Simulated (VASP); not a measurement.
# TbMo (P4/mmm) in VASP: single point with PBE

Aim: the single point of TbMo with PBE.

Program: VASP 6.6.1. These are calculated values, not measurements. Logs are shortened: lines on timing, memory, paths and dates and some standing lists are left out, and cuts for length are marked.

## Step 1: The cell of the first run

The structure is tetragonal, space group P4/mmm (No. 123). Conventional cell: a = 2.954 Å, b = 2.954 Å, c = 4.878 Å, α = 90.00°, β = 90.00°, γ = 90.00°. Tb (site symmetry 4/mmm) has 4 Tb at 2.95 Å and 8 Mo at 3.21 Å within 3.9 Å. Within 3.9 Å of Mo (site symmetry 4/mmm) lie 4 Mo at 2.95 Å and 8 Tb at 3.21 Å.

## Step 2: Single point, PBE, collinear spin, ferromagnetic start

The input, INCAR:

```
SYSTEM = TbMo
PREC = Accurate
ENCUT = 520
EDIFF = 1E-6
ISMEAR = 0
SIGMA = 0.1
LREAL = .FALSE.
LASPH = .TRUE.
NELM = 150
ALGO = Normal
ISIF = 2
LWAVE = .FALSE.
LCHARG = .TRUE.
ISPIN = 2
MAGMOM = 0 1
LORBIT = 11
LMAXMIX = 6
GGA = PE
LELF = .TRUE.
LVHAR = .TRUE.
NBANDS = 28
```

The input, KPOINTS:

```
regular mesh
0
G
  6 6 4
  0 0 0
```

The input, POSCAR:

```
TbMo
1.0
    2.9542720038      0.0000000000      0.0000000000
    0.0000000000      2.9542720038      0.0000000000
    0.0000000000      0.0000000000      4.8779117476
Tb Mo
1 1
Direct
    0.0000000000      0.0000000000      0.5000000000
    0.5000000000      0.5000000000      0.0000000000
```

Potentials or basis: VASP PAW PBE potentials, release 64 (Tb, Mo_sv).

The run is started by

```
$ cat potpaw_PBE.64/Tb/POTCAR potpaw_PBE.64/Mo_sv/POTCAR > POTCAR
$ mpirun -np 1 vasp_std > vasp.out
```

OUTCAR:

```text
SYSTEM = TbMo
   PREC = Accurate
   ENCUT = 520
   EDIFF = 1E-6
   ISMEAR = 0
   LREAL = .FALSE.
   LASPH = .TRUE.
   NELM = 150
   ISIF = 2
   ISPIN = 2
   LORBIT = 11
   GGA = PE

 ion  position               nearest neighbor table
   1  0.000  0.000  0.500-   2 3.21   2 3.21   2 3.21   2 3.21   2 3.21   2 3.21   2 3.21   2 3.21

   2  0.500  0.500  0.000-   1 3.21   1 3.21   1 3.21   1 3.21   1 3.21   1 3.21   1 3.21   1 3.21

  LATTYP: Found a simple tetragonal cell.
 ALAT       =     2.9542720038
 C/A-ratio  =     1.6511383317

  Lattice vectors:

 A1 = (   2.9542720038,   0.0000000000,   0.0000000000)
 A2 = (   0.0000000000,   2.9542720038,   0.0000000000)
 A3 = (   0.0000000000,   0.0000000000,   4.8779117476)

Analysis of symmetry for initial positions (statically):
=====================================================================
 Subroutine PRICEL returns:
 Original cell was already a primitive cell.

 Routine SETGRP: Setting up the symmetry group for a
 simple tetragonal supercell.

 Subroutine GETGRP returns: Found 16 space group operations
 (whereof 16 operations were pure point group operations)
 out of a pool of 16 trial point group operations.

The static configuration has the point symmetry D_4h.

Analysis of symmetry for dynamics (positions and initial velocities):
=====================================================================
 Subroutine PRICEL returns:
 Original cell was already a primitive cell.

 Routine SETGRP: Setting up the symmetry group for a
 simple tetragonal supercell.

 Subroutine GETGRP returns: Found 16 space group operations
 (whereof 16 operations were pure point group operations)
 out of a pool of 16 trial point group operations.

The dynamic configuration has the point symmetry D_4h.

Analysis of structural, dynamic, and magnetic symmetry:
=====================================================================
 Subroutine PRICEL returns:
 Original cell was already a primitive cell.

 Routine SETGRP: Setting up the symmetry group for a
 simple tetragonal supercell.

 Subroutine GETGRP returns: Found 16 space group operations
 (whereof 16 operations were pure point group operations)
 out of a pool of 16 trial point group operations.

The overall configuration has the point symmetry D_4h.

 Subroutine INISYM returns: Found 16 space group operations
 (whereof 16 operations are pure point group operations),
 and found     1 'primitive' translations

----------------------------------------------------------------------------------------

                                     Primitive cell

  volume of cell :      42.5731

  direct lattice vectors                    reciprocal lattice vectors
     2.954272004  0.000000000  0.000000000     0.338492867  0.000000000  0.000000000
     0.000000000  2.954272004  0.000000000     0.000000000  0.338492867  0.000000000
     0.000000000  0.000000000  4.877911748     0.000000000  0.000000000  0.205005759

  length of vectors
     2.954272004  2.954272004  4.877911748     0.338492867  0.338492867  0.205005759

  position of ions in fractional coordinates (direct lattice)
     0.000000000  0.000000000  0.500000000
     0.500000000  0.500000000  0.000000000

  ion indices of the primitive-cell ions
   primitive index   ion index
                 1           1
                 2           2

----------------------------------------------------------------------------------------

 KPOINTS: regular mesh

Automatic generation of k-mesh.
 Grid dimensions read from file:
 generate k-points for:    6    6    4

 Generating k-lattice:

  Cartesian coordinates                     Fractional coordinates (reciprocal lattice)
     0.056415478  0.000000000  0.000000000     0.166666667  0.000000000  0.000000000
     0.000000000  0.056415478  0.000000000     0.000000000  0.166666667  0.000000000
     0.000000000  0.000000000  0.051251440     0.000000000  0.000000000  0.250000000

  Length of vectors
     0.056415478  0.056415478  0.051251440

  Shift w.r.t. Gamma in fractional coordinates (k-lattice)
     0.000000000  0.000000000  0.000000000

 Subroutine IBZKPT returns following result:
 ===========================================

 Found     30 irreducible k-points:

 Following reciprocal coordinates:
            Coordinates               Weight
  0.000000  0.000000  0.000000      1.000000
  0.166667  0.000000  0.000000      4.000000
  0.333333  0.000000  0.000000      4.000000
  0.500000  0.000000  0.000000      2.000000
  0.166667  0.166667  0.000000      4.000000
  0.333333  0.166667  0.000000      8.000000
[... 16 lines left out ...]
  0.333333  0.000000  0.500000      4.000000
  0.500000  0.000000  0.500000      2.000000
 [... further k-points ...]
   k-points           NKPTS =     30   k-points in BZ     NKDIM =     30   number of bands    NBANDS=     28
   number of dos      NEDOS =    301   number of ions     NIONS =      2
   total plane-waves  NPLWV =  20736
   dimension x,y,z NGX =    24 NGY =   24 NGZ =   36
   dimension x,y,z NGXF=    48 NGYF=   48 NGZF=   72
   ions per type =               1   1
   NGX,Y,Z   is equivalent  to a cutoff of  13.51, 13.51, 12.27 a.u.
   NGXF,Y,Z  is equivalent  to a cutoff of  27.01, 27.01, 24.54 a.u.
 SYSTEM =  TbMo
   PREC   = accura    normal or accurate (medium, high low for compatibility)
   ISTART =      0    job   : 0-new  1-cont  2-samecut
   ICHARG =      2    charge: 1-file 2-atom 10-const
   ISPIN  =      2    spin polarized calculation?
   LNONCOLLINEAR =      F non collinear calculations
   LSORBIT =      F    spin-orbit coupling
   LASPH  =      T    aspherical Exc in radial PAW
   ENCUT  =  520.0 eV  38.22 Ry    6.18 a.u.   5.49  5.49  9.07*2*pi/ulx,y,z
   NELM   =    150;   NELMIN=  2; NELMDL= -5     # of ELM steps
   EDIFF  = 0.1E-05   stopping-criterion for ELM
   LREAL  =      F    real-space projection
   EDIFFG = 0.1E-04   stopping-criterion for IOM
   NSW    =      0    number of steps for IOM
   IBRION =     -1    ionic relax: 0-MD 1-quasi-New 2-CG
   NFREE  =      0    steps in history (QN), initial steepest desc. (CG)
   ISIF   =      2    stress and relaxation
   ISYM   =      2    0-nonsym 1-usesym 2-fastsym
   POTIM  = 0.5000    time-step for ionic-motion
   TEBEG  =    0.0;   TEEND  =   0.0 temperature during run
   PSTRESS=    0.0 pullay stress
   NELECT =      33.0000    total number of electrons
   NUPDOWN=      -1.0000    fix difference up-down
   EMIN   =  10.00;   EMAX   =-10.00  energy-range for DOS
   EFERMI =   0.00;   METHOD = LEGACY
   ISMEAR =     0;   SIGMA  =   0.10  broadening in eV -4-tet -1-fermi 0-gaus
   EFERMI_NEDOS =   21; number of points for ismear=-14 and -15
   IALGO  =     38    algorithm
   IMIX   =      4    mixing-type and parameters
     AMIX     =   0.40;   BMIX     =  1.00
     AMIX_MAG =   1.60;   BMIX_MAG =  1.00
  volume/ion in A,a.u.               =      21.29       143.65
  Fermi-wavevector in a.u.,A,eV,Ry     =   1.503838  2.841843 30.769984  2.261530
  Thomas-Fermi vector in A             =   2.614896
   LORBIT       =     11    0 simple, 1 ext, 2 COOP (PROOUT), +10 PAW based schemes
   GGA     = PE    functional components
   LHFCALC =     F    Hartree Fock is set to
   AEXX    =    0.0000 exact exchange contribution
   IVDW    =     0    specifies the selected vdW correction
   LEPSILON=     F    determine dielectric tensor
   LRPA    =     F    only Hartree local field effects (RPA)
 spin polarized calculation
 Gauss-broadening in eV      SIGMA  =   0.10
  energy-cutoff  :      520.00
  volume of cell :       42.57
 maximum number of plane-waves:      1186
 NGX is ok and might be reduce to    24
   NGX = 11   NGY = 11   NGZ = 19

 number of electron      32.9999993 magnetization       0.2695145

 number of electron      32.9999986 magnetization      -0.1917027

 Free energy of the ion-electron system (eV)
  ---------------------------------------------------
  ext. energy  EPLUGINS =         0.00000000
  ---------------------------------------------------
  free energy    TOTEN  =       -15.59187059 eV

  energy without entropy =      -15.56472007  energy(sigma->0) =      -15.57829533

 E-fermi :   6.5530     XC(G=0): -11.8875

 val. band max:        6.5408046175   @ k =   0.3333   0.3333   0.2500
 cond. band min:       6.5627087316   @ k =   0.5000   0.0000   0.2500
 fundamental gap:      0.0219041141
 Fermi energy:         6.5529706051

 spin component 1

 k-point     1 :       0.0000    0.0000    0.0000
  band No.  band energies     occupation
      1     -54.1005      1.00000
      2     -37.3562      1.00000
      3     -28.0879      1.00000
      4     -27.9636      1.00000
      5     -27.9636      1.00000
      6     -14.3415      1.00000
[... 20 lines left out ...]
     27      15.7783      0.00000
     28      18.5873      0.00000
[... 683 lines left out ...]
 k-point    24 :       0.5000    0.0000    0.5000
  band No.  band energies     occupation
      1     -54.0562      1.00000
      2     -37.1427      1.00000
      3     -28.4241      1.00000
      4     -28.0345      1.00000
      5     -27.9234      1.00000
      6     -15.6034      1.00000
[... 20 lines left out ...]
     27      14.3684      0.00000
     28      16.8532      0.00000

 [... further k-points ...]

 spin component 2

 k-point     1 :       0.0000    0.0000    0.0000
  band No.  band energies     occupation
      1     -54.2072      1.00000
      2     -37.3791      1.00000
      3     -28.2299      1.00000
      4     -28.0696      1.00000
      5     -28.0696      1.00000
      6     -14.2688      1.00000
[... 20 lines left out ...]
     27      15.6257      0.00000
     28      18.5499      0.00000
[... 683 lines left out ...]
 k-point    24 :       0.5000    0.0000    0.5000
  band No.  band energies     occupation
      1     -54.1629      1.00000
      2     -37.1698      1.00000
      3     -28.5293      1.00000
      4     -28.1767      1.00000
      5     -28.0296      1.00000
      6     -15.5960      1.00000
[... 20 lines left out ...]
     27      14.4205      0.00000
     28      16.8062      0.00000

 [... further k-points ...]
[... 5 lines left out ...]
  --------------------------------------------------------------------------------------
  -------------------------------------------------------------------------------------
  Total       -1.0496130     -1.0496130      0.0961715      0.0000000      0.0000000      0.0000000
  in kB      -39.5007078    -39.5007078      3.6192774      0.0000000      0.0000000      0.0000000
  external PRESSURE =     -25.1273794 kB  Pullay stress =       0.0000000 kB

 VOLUME and BASIS-vectors are now :
 -----------------------------------------------------------------------------
  energy-cutoff  :      520.00
  volume of cell :       42.57
      direct lattice vectors                 reciprocal lattice vectors
     2.954272004  0.000000000  0.000000000     0.338492867  0.000000000  0.000000000
     0.000000000  2.954272004  0.000000000     0.000000000  0.338492867  0.000000000
     0.000000000  0.000000000  4.877911748     0.000000000  0.000000000  0.205005759

 POSITION                                       TOTAL-FORCE (eV/Angst)
 -----------------------------------------------------------------------------------
      0.00000      0.00000      2.43896         0.000000      0.000000      0.000000
      1.47714      1.47714      0.00000         0.000000      0.000000      0.000000
 -----------------------------------------------------------------------------------
    total drift:                                0.000000     -0.000000     -0.000000

  FREE ENERGIE OF THE ION-ELECTRON SYSTEM (eV)
  ---------------------------------------------------
  free  energy   TOTEN  =       -15.5918705865 eV

  energy  without entropy=      -15.5647200721  energy(sigma->0) =      -15.57829533

 total charge

# of ion       s       p       d       f       tot
--------------------------------------------------
    1        2.073   5.600   0.578   8.288  16.538
    2        2.355   6.077   3.836   0.000  12.268
--------------------------------------------------
tot          4.428  11.677   4.414   8.288  28.806

 magnetization (x)

# of ion       s       p       d       f       tot
--------------------------------------------------
    1        0.004   0.005   0.043  -0.124  -0.073
    2       -0.003   0.001  -0.164   0.000  -0.166
--------------------------------------------------
tot          0.001   0.006  -0.121  -0.124  -0.238
```

Run time: 3.1 min. Hardware: 1 thread of Intel Xeon Platinum 8559C (Emerald Rapids), shared host; peak memory 0.23 GiB.

Results:

```
Free energy                                           : -15.5919 eV
Pressure                                              : -2.5 GPa
Net moment                                            : -0.19 μB per cell
Site moments                                          : Tb -0.07; Mo -0.17 μB
Valence electrons inside the program's atomic spheres : Tb 16.54; Mo 12.27
```

Caveat: the magnetic or orbital state may not be the lowest; spin-orbit coupling is left out, which moves the levels of the heavy elements; without U or exact exchange the f levels are misplaced, which can close gaps and shift moments and volumes.
